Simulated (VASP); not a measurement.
Runs of VASP 6.6.1 on Nb. It takes space group Im-3m (No. 229, cubic). Conventional cell: a = 3.328 Å, b = 3.328 Å, c = 3.328 Å, α = 90.00°, β = 90.00°, γ = 90.00°. Within 3.8 Å of Nb (site symmetry m-3m) lie 14 Nb at 2.88 to 3.33 Å. 

| k mesh | gap on the mesh (eV) | pressure (GPa) |
| --- | --- | --- |
| 28 × 28 × 28 | none | -3.0 |
| 14 × 14 × 14 | none | (a) |
| 12 × 12 × 12 | none | -3.3 |
| 18 × 18 × 18 | none | -2.8 |

Alike in all rows: task single point; level PBE; potentials or basis VASP PAW PBE potentials, release 64 (Nb_sv); no spin polarisation; cell as given; cutoff (eV) 500; smearing gaussian 0.1 eV.

Question: Fill in the values left out.

Answer: (a) -2.7.

Caveats: the cell stands under tension (at least some runs).

A k mesh can miss the band edges, and the runs leave out spin-orbit coupling on Nb.

A gap of «none» marks levels without a gap at the run's occupations.

Time and hardware: 4 timed runs behind this (PBE single point) took 11 s to 1.7 min of wall time each, on one MPI rank of Intel Xeon (Emerald Rapids) or Intel Xeon 8481C. Launch command: `mpirun -np 1 vasp_std > vasp.out`. The hosts were shared with other jobs.
